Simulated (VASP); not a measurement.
Set up this calculation in VASP 6.6.1, as the native input.

* Task: single point
* Functional: r2SCAN
* Potentials or basis: VASP PAW PBE potentials, release 64 (Bi_d, Ti_sv, F)
* Cutoff: 520 eV
* k mesh: 4 × 4 × 4
* Occupations: methfessel-paxton, width 0.005 eV
* Spin: collinear spin
* Starting moments: [0.0, 0.7, 0.0, 0.0, 0.0, 0.0, 0.0, 0.0] μB
* Dipole correction: no
* Further INCAR settings: ALGO = Normal; EDIFF = 1e-06; NBANDS = 48

Crystal: TiBiF6.

```
Bi Ti F
1.0
     2.64323    4.57820    0.00000
    -2.64323    4.57820    0.00000
     0.00000   -3.05213    4.73515
Bi Ti F
1 1 6
Direct
  0.50000 0.50000 0.50000
  0.00000 0.00000 0.00000
  0.23900 0.61900 0.76000
  0.90200 0.23900 0.76000
  0.61900 0.90200 0.76000
  0.76100 0.38100 0.24000
  0.09800 0.76100 0.24000
  0.38100 0.09800 0.24000
```

These files were run (other wordings do the same):

POSCAR

```
TiBiF6
1.0
    2.6432274600      4.5782009700      0.0000000000
   -2.6432274600      4.5782009700      0.0000000000
    0.0000000000     -3.0521313100      4.7351512400
Bi Ti F
1 1 6
Direct
    0.5000000000      0.5000000000      0.5000000000
    0.0000000000      0.0000000000      0.0000000000
    0.2390000000      0.6190000000      0.7600000000
    0.9020000000      0.2390000000      0.7600000000
    0.6190000000      0.9020000000      0.7600000000
    0.7610000000      0.3810000000      0.2400000000
    0.0980000000      0.7610000000      0.2400000000
    0.3810000000      0.0980000000      0.2400000000
```

INCAR.step1

```
  PREC = Accurate
  ENCUT = 520
  ISMEAR = 1
  SIGMA = 0.005
  LREAL = F
  LASPH = T
  NELM = 150
  ISPIN = 2
  MAGMOM = 0 0.7 0 0 0 0 0 0
  LMAXMIX = 4
  NBANDS = 48
  GGA = PE
  ALGO = Normal
  EDIFF = 1E-4
  LWAVE = T
  LCHARG = F
```

INCAR.step2

```
  PREC = Accurate
  ENCUT = 520
  EDIFF = 1E-6
  ISMEAR = 1
  SIGMA = 0.005
  LREAL = F
  LASPH = T
  NELM = 150
  ALGO = Normal
  ISIF = 2
  LWAVE = F
  LCHARG = F
  ISPIN = 2
  MAGMOM = 0 0.7 0 0 0 0 0 0
  LORBIT = 11
  LMAXMIX = 4
  METAGGA = R2SCAN
  LMIXTAU = T
  NBANDS = 48
  ISTART = 1
```

KPOINTS

```
regular mesh
0
Gamma
  4 4 4
```

Potentials or basis: VASP PAW PBE potentials, release 64 (Bi_d, Ti_sv, F).

Command:

```console
$ cat potpaw_PBE.64/Bi_d/POTCAR potpaw_PBE.64/Ti_sv/POTCAR potpaw_PBE.64/F/POTCAR > POTCAR
$ cp INCAR.step1 INCAR
$ mpirun -np 1 vasp_std > vasp.out
$ cp INCAR.step2 INCAR
$ mpirun -np 1 vasp_std > vasp.out
```

It gave:

```json
{
  "Pressure": "10.3 GPa",
  "Largest force": "1.989 eV/Å",
  "Band gap on the k mesh": "0.64 eV (least direct gap 0.70 eV)",
  "Net moment": "1.00 μB per cell",
  "Site moments": "Bi -0.00; Ti +0.91; F +0.00 μB",
  "Valence electrons inside the program's atomic spheres": "Bi 12.52; Ti 10.03; F 6.15"
}
```

Caveat: the cell stands under pressure; the PAW data sets were made with another functional, which shifts forces and pressure a little; spin-orbit coupling is left out, which moves the levels of the heavy elements.

It took 13 min on 1 thread of AMD EPYC 7R13, with other jobs on the host, peak memory 0.4 GiB.
